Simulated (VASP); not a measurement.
Here is a VASP 6.6.1 calculation.

INCAR

```
  ALGO = Normal
  EDIFF = 1E-6
  ENCUT = 500
  GGA = PE
  GGA_COMPAT = F
  ISIF = 2
  ISMEAR = 0
  LASPH = T
  LCHARG = F
  LREAL = F
  LWAVE = F
  NBANDS = 71
  NELM = 120
  PREC = Accurate
  SIGMA = 0.2
```

The input KPOINTS:

```
k-points
0
Gamma
  6 6 6
```

The input POSCAR:

```
Cr2Ge6Mo
1.0
    4.6291422311      0.0000000000      0.0000000000
    2.3145711156      4.0764305817      0.0000000000
    2.3145711156      0.0000000000      6.9354130547
Cr Ge Mo
2 6 1
Direct
    0.1670395542      0.0000000000      0.6659208916
    0.8329604458      0.0000000000      0.3340791084
    0.5088574092      0.3199255908      0.6623595908
    0.1712170000      0.3199255908      0.3376404092
    0.8391289130      0.3217421739      0.0000000000
    0.8287830000      0.6800744092      0.6623595908
    0.4911425908      0.6800744092      0.3376404092
    0.1608710870      0.6782578261      0.0000000000
    0.5000000000      0.0000000000      0.0000000000
```

Potentials or basis: VASP PAW PBE potentials, release 64 (Cr_pv, Ge_d, Mo_sv).

Run with:

```console
$ cat potpaw_PBE.64/Cr_pv/POTCAR potpaw_PBE.64/Ge_d/POTCAR potpaw_PBE.64/Mo_sv/POTCAR > POTCAR
$ mpirun -np 1 vasp_std > vasp.out
```

**Question.** What does it give for the band gap on the k mesh?

**Answer.** Zero (bands 61 and 62 overlap by 0.41 eV).

**Question.** Predict the largest force.

**Answer.** 0.017 eV/Å.

**Question.** What does it give for the pressure?

**Answer.** 0.2 GPa.

Stress tensor (GPa, compression positive):
```
0.10 0.00 0.00
0.00 0.39 0.00
0.00 0.00 0.15
```

Caveat: the run has no spin polarisation. Spin polarisation is off, so any magnetic state and its effect on volume and gap are missing.

Timing: the PBE single point behind this (9 atoms in its input) took 7 min of wall time on one MPI rank of Intel Xeon Platinum 8375C (Ice Lake). The host was shared, so the time is rough.
